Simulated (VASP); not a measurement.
# Co (P6/mmm) in VASP: further runs, part 2 of 2

VASP 6.6.1. Earlier steps stand in the parts before.

**4. Single point, PBE, collinear spin, ferromagnetic start (11.50 Å³/atom)**

This run uses another cell than the first one, of 11.50 Å³/atom.

Input file INCAR:

```
SYSTEM = Co
PREC = Accurate ; ENCUT = 520
EDIFF = 1E-7 ; ISMEAR = -1
SIGMA = 0.05 ; LREAL = .False.
LASPH = .True. ; NELM = 150
ALGO = Normal ; ISIF = 2
LWAVE = .False. ; LCHARG = .True.
ISPIN = 2 ; MAGMOM = 1.697 1.744 1.744
LORBIT = 11 ; LMAXMIX = 4
GGA = PE ; LELF = .True.
LVHAR = .True. ; NBANDS = 24
```

Input file KPOINTS:

```
Automatic mesh
0
Gamma
  10 10 14
  0 0 0
```

Input file POSCAR:

```
Co
1.0
    4.0151566366      0.0000000000      0.0000000000
   -2.0075783183      3.4772276474      0.0000000000
    0.0000000000      0.0000000000      2.4712627978
Co
3
Direct
    1.0000000000      1.0000000000      0.0000000000
    0.3333333333      0.6666666667      0.5000000000
    0.6666666667      0.3333333333      0.5000000000
```

Launch:

```console
$ cat potpaw_PBE.64/Co/POTCAR > POTCAR
$ mpirun -np 1 vasp_std > vasp.out
```

Run time: 2.9 min. Hardware: 1 thread of Intel Xeon 8481C, shared host; peak memory 0.25 GiB.

It converged, with:

```
Free energy                                           : -20.8350 eV
Pressure                                              : -8.0 GPa
Band gap on the k mesh                                : zero (filled and empty bands overlap)
Net moment                                            : 5.01 μB per cell
Site moments                                          : Co +1.67, +1.71 (each value once) μB
Valence electrons inside the program's atomic spheres : Co 8.12, 8.21 (each value once)
```

Stress tensor (GPa, compression positive):
```
-8.27  0.00  0.00
 0.00 -8.27  0.00
 0.00  0.00 -7.33
```

Levels at points of the mesh, in eV from the Fermi level:
Spin up:
| k point | band 14 | band 15 | band 16 | band 17 | band 18 | band 19 |
| --- | --- | --- | --- | --- | --- | --- |
| (0.00, 0.00, 0.00) | -1.91 | -0.84 | -0.84 | 6.08 | 6.08 | 6.09 |
| (0.50, 0.00, 0.00) | -1.15 | -1.05 | -0.79 | -0.69 | 0.24 | 6.29 |
| (0.00, 0.00, 0.50) | -0.88 | -0.34 | 0.67 | 1.47 | 9.52 | 10.01 |
| (0.50, 0.00, 0.50) | -0.84 | -0.52 | 1.53 | 1.69 | 4.83 | 5.39 |
Spin down:
| k point | band 8 | band 9 | band 10 | band 11 | band 12 | band 13 | band 14 | band 15 |
| --- | --- | --- | --- | --- | --- | --- | --- | --- |
| (0.00, 0.00, 0.00) | -1.16 | -0.65 | -0.65 | -0.09 | -0.09 | -0.07 | -0.07 | 1.24 |
| (0.50, 0.00, 0.00) | -1.19 | -0.71 | 0.02 | 0.02 | 0.18 | 0.56 | 0.87 | 0.88 |
| (0.00, 0.00, 0.50) | -0.87 | -0.64 | -0.64 | 0.79 | 0.79 | 0.98 | 0.98 | 1.37 |
| (0.50, 0.00, 0.50) | -0.90 | -0.69 | -0.65 | 0.01 | 0.56 | 0.90 | 1.13 | 1.28 |

Caveat: the cell stands under tension.

**5. Single point, PBE, collinear spin, ferromagnetic start (11.94 Å³/atom)**

This run uses another cell than the first one, of 11.94 Å³/atom.

Input file INCAR:

```
PREC     = Accurate       # precision mode
ENCUT    = 520            # plane-wave cutoff, eV
EDIFF    = 1E-7           # SCF threshold, eV
ISMEAR   = -1             # smearing method
SIGMA    = 0.05           # smearing width, eV
LREAL    = F              # projectors in reciprocal space
LASPH    = T              # aspherical terms in the spheres
NELM     = 150            # most SCF steps
ALGO     = Normal         # electronic algorithm
ISIF     = 2              # what is computed and relaxed
LWAVE    = F              # write WAVECAR
LCHARG   = F              # write CHGCAR
ISPIN    = 2              # spin polarisation
MAGMOM   = 1.697 1.744 1.744 # initial moments
LORBIT   = 11             # projections on sites
LMAXMIX  = 4              # l up to which the mixer works
GGA      = PE             # functional
NBANDS   = 24             # bands
```

Input file KPOINTS:

```
Automatic mesh
0
Gamma
  10 10 14
```

Input file POSCAR:

```
Co
1.0
    4.0659868002      0.0000000000      0.0000000000
   -2.0329934001      3.5212478604      0.0000000000
    0.0000000000      0.0000000000      2.5025479266
Co
3
Direct
    1.0000000000      1.0000000000      0.0000000000
    0.3333333333      0.6666666667      0.5000000000
    0.6666666667      0.3333333333      0.5000000000
```

Potentials or basis: VASP PAW PBE potentials, release 64 (Co).

Launch:

```console
$ cat potpaw_PBE.64/Co/POTCAR > POTCAR
$ mpirun -np 1 vasp_std > vasp.out
```

OUTCAR:

```text
PREC = Accurate
   ENCUT = 520
   EDIFF = 1E-7
   ISMEAR = -1
   LREAL = F
   LASPH = T
   NELM = 150
   ISIF = 2
   ISPIN = 2
   LORBIT = 11
   GGA = PE

 ion  position               nearest neighbor table
   1  0.000  0.000  0.000-   2 2.66   3 2.66   2 2.66   3 2.66   2 2.66   2 2.66   3 2.66   3 2.66
                             3 2.66   3 2.66   2 2.66   2 2.66
   2  0.333  0.667  0.500-   3 2.35   3 2.35   3 2.35   1 2.66   1 2.66   1 2.66   1 2.66   1 2.66
                             1 2.66
   3  0.667  0.333  0.500-   2 2.35   2 2.35   2 2.35   1 2.66   1 2.66   1 2.66   1 2.66   1 2.66
                             1 2.66

  LATTYP: Found a hexagonal cell.
 ALAT       =     4.0659868002
 C/A-ratio  =     0.6154835344

[... 1520 lines left out ...]
      direct lattice vectors                 reciprocal lattice vectors
     4.065986800  0.000000000  0.000000000     0.245942756  0.141995116  0.000000000
    -2.032993400  3.521247860  0.000000000     0.000000000  0.283990233  0.000000000
     0.000000000  0.000000000  2.502547927     0.000000000  0.000000000  0.399592747

 POSITION                                       TOTAL-FORCE (eV/Angst)
 -----------------------------------------------------------------------------------
      0.00000      0.00000      0.00000        -0.000000      0.000000      0.000000
     -0.00000      2.34750      1.25127         0.000000     -0.000000      0.000000
      2.03299      1.17375      1.25127        -0.000000      0.000000      0.000000
 -----------------------------------------------------------------------------------
    total drift:                               -0.000000      0.000000      0.000000

  FREE ENERGIE OF THE ION-ELECTRON SYSTEM (eV)
  ---------------------------------------------------
  free  energy   TOTEN  =       -20.7449481145 eV

  energy  without entropy=      -20.7248697353  energy(sigma->0) =      -20.73490892

 total charge

# of ion       s       p       d       tot
------------------------------------------
    1        0.433   0.429   7.201   8.062
    2        0.467   0.456   7.225   8.149
    3        0.467   0.456   7.225   8.149
--------------------------------------------------
tot          1.367   1.342  21.651  24.360

 magnetization (x)

# of ion       s       p       d       tot
------------------------------------------
    1       -0.008  -0.050   1.766   1.708
    2       -0.010  -0.047   1.800   1.743
    3       -0.010  -0.047   1.800   1.743
--------------------------------------------------
tot         -0.028  -0.145   5.367   5.194
```

OSZICAR:

```text
N       E                     dE             d eps       ncg     rms          rms(c)
DAV:   1     0.154527413098E+03    0.15453E+03   -0.11358E+04 10944   0.143E+03
DAV:   2    -0.163699180603E+02   -0.17090E+03   -0.15920E+03 10808   0.272E+02
DAV:   3    -0.236741986978E+02   -0.73043E+01   -0.70323E+01 12352   0.780E+01
DAV:   4    -0.237967896999E+02   -0.12259E+00   -0.12252E+00 15136   0.838E+00
[... 10 lines left out ...]
DAV:  15    -0.207449416299E+02   -0.14080E-03   -0.34873E-04 16672   0.285E-01    0.227E-02
DAV:  16    -0.207449479218E+02   -0.62919E-05   -0.48571E-05 13936   0.545E-02    0.916E-03
DAV:  17    -0.207449477722E+02    0.14956E-06   -0.25370E-06 15808   0.201E-02    0.762E-03
DAV:  18    -0.207449480362E+02   -0.26402E-06   -0.11616E-06 11792   0.160E-02    0.218E-03
DAV:  19    -0.207449481145E+02   -0.78250E-07   -0.22662E-07  6848   0.725E-03
   1 F= -.20744948E+02 E0= -.20734909E+02  d E =-.200784E-01  mag=     5.0895
```

stdout:

```text
POSCAR found type information on POSCAR Co
 POSCAR found :  1 types and       3 ions
 scaLAPACK will be used
 LDA part: xc-table for (Slater+PW92), standard interpolation
 POSCAR, INCAR and KPOINTS ok, starting setup
 FFT: planning ... GRIDC
 FFT: planning ... GRID_SOFT
 FFT: planning ... GRID
 WAVECAR not read
 entering main loop
```

Wall time 2.9 min (1 thread of Intel Xeon 8481C, shared host); peak memory 0.26 GiB.

Results:

- Free energy: -20.7449 eV
- Pressure: -13.6 GPa
- Net moment: 5.09 μB per cell
- Site moments: Co +1.71, +1.74 (each value once) μB
- Valence electrons inside the program's atomic spheres: Co 8.06, 8.15 (each value once)

Caveat: the cell stands under tension.

**6. Overview**

```tsv
potentials or basis	spin	cell	k mesh	cutoff (eV)	smearing	gap on the mesh (eV)	pressure (GPa)	moment (μB)
VASP PAW PBE potentials, release 64 (Co_sv)	off	a = 3.857, b = 3.857, c = 2.364 Å, angles 90.0, 90.0, 120.0°, 3 atoms	11 × 11 × 15	690	fermi-dirac 0.1 eV	none	9.3	-
VASP PAW PBE potentials, release 64 (Co)	collinear, ferromagnetic start	a = 3.963, b = 3.963, c = 2.439 Å, angles 90.0, 90.0, 120.0°, 3 atoms	10 × 10 × 14	520	fermi-dirac 0.05 eV	none	-0.8	4.92
VASP PAW PBE potentials, release 64 (Co)	collinear, ferromagnetic start	a = 4.015, b = 4.015, c = 2.471 Å, angles 90.0, 90.0, 120.0°, 3 atoms	10 × 10 × 14	520	fermi-dirac 0.05 eV	none	-8.0	5.01
VASP PAW PBE potentials, release 64 (Co)	collinear, ferromagnetic start	a = 4.066, b = 4.066, c = 2.503 Å, angles 90.0, 90.0, 120.0°, 3 atoms	10 × 10 × 14	520	fermi-dirac 0.05 eV	none	-13.6	5.09
```

Alike in all rows: task single point; level PBE.

Caveats: the cell stands under tension (at least some runs); the cell stands under pressure (at least some runs).

Absolute energies hang on the potentials; compare differences alone.
